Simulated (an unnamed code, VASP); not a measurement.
CdSe: VASP beside the unnamed code

The input POSCAR:

```
CdSe
1.0
    4.3407184391      0.0000000000      0.0000000000
   -2.1703592196      3.7591724389      0.0000000000
    0.0000000000      0.0000000000      7.0766648648
Cd Se
2 2
Direct
    0.3333333333      0.6666666667      0.0045236757
    0.6666666667      0.3333333333      0.5045236757
    0.3333333333      0.6666666667      0.3804763243
    0.6666666667      0.3333333333      0.8804763243
```

Contents of INCAR.step1:

```
ALGO = Normal ; EDIFF = 1E-5
ENCUT = 550 ; GGA = PE
GGA_COMPAT = False ; ISMEAR = 0
LASPH = True ; LCHARG = False
LREAL = False ; LWAVE = True
NBANDS = 26 ; NELM = 120
PREC = Accurate ; SIGMA = 0.01
```

The input INCAR.step2:

```
ALGO = Normal ; EDIFF = 1E-6
ENCUT = 550 ; GGA_COMPAT = False
ISIF = 2 ; ISMEAR = 0
ISTART = 1 ; LASPH = True
LCHARG = True ; LELF = True
LMIXTAU = True ; LREAL = False
LVHAR = True ; LWAVE = False
METAGGA = R2SCAN ; NBANDS = 26
NELM = 120 ; PREC = Accurate
SIGMA = 0.01
```

File KPOINTS:

```
k-points
0
Gamma
  12 12 4
```

Input for the unnamed code:

```yaml
crystal:
  lattice:
    - [4.3407184391, 0.0, 0.0]
    - [-2.1703592196, 3.7591724389, 0.0]
    - [0.0, 0.0, 7.0766648648]
  atoms:
    - { symbol: Cd, position: [0.3333333333, 0.6666666667, 0.0045236757] }
    - { symbol: Cd, position: [0.6666666667, 0.3333333333, 0.5045236757] }
    - { symbol: Se, position: [0.3333333333, 0.6666666667, 0.3804763243] }
    - { symbol: Se, position: [0.6666666667, 0.3333333333, 0.8804763243] }
kpoints:
  mp_grid: { grid: [12, 12, 4] }
  band_path:
    path:
      - [0.0, 0.0, 0.0]
      - [0.5, 0.0, 0.0]
      - [0.3333333333, 0.3333333333, 0.0]
      - [0.0, 0.0, 0.5]
      - [0.5, 0.0, 0.5]
      - [0.3333333333, 0.3333333333, 0.5]
    npoints: 1
hamiltonian:
  xc: r2scan
scf:
  occupations: { method: fixed }
  n_extra_bands: 5
output:
  forces: true
  stress: true
  eigenvalues: true
  write_density: true
  write_potential: true
  elf: true
  volumetric_format: npy
```

Alike in both runs: task single point; functional r2SCAN; k mesh 12 × 12 × 4; no spin polarisation.

|  | VASP | unnamed code |
| --- | --- | --- |
| version | VASP 6.6.1 | unnamed code |
| potentials or method | VASP PAW PBE potentials, release 64 (Cd, Se) | plane waves, PAW |
| plane-wave cutoff (eV) | 550 | 500 |
| occupations | gaussian, width 0.01 eV | fixed |
| valence electrons in the cell | 36 | 72 |

VASP gave:

* gap on the k mesh at the Fermi level (eV): 1.09
* pressure (GPa): 0.2

Question: Which values does the unnamed code return?

Answer: gap on the k mesh at the Fermi level (eV): 1.11; pressure (GPa): 0.0.

VASP's potentials were made for PBE, not for r2SCAN. VASP's potentials hold 36 valence electrons a cell and the unnamed code's 72, so a difference there can come from the potentials and not from the codes.

Run times:

- unnamed code: 4.7 s of wall time on 4 threads of an AMD EPYC 9R45 (Zen 5), started by `dft run input.yaml --threads 4 --pin off --max-ram 9216MiB --backend cpu --events-out ev --progress --plain --runs-dir out`.

Each time is that of a single run on a shared host, so it is rough. A run may also have computed things that aren't shown. The unnamed code was a development build. These times show the scale of the cost.
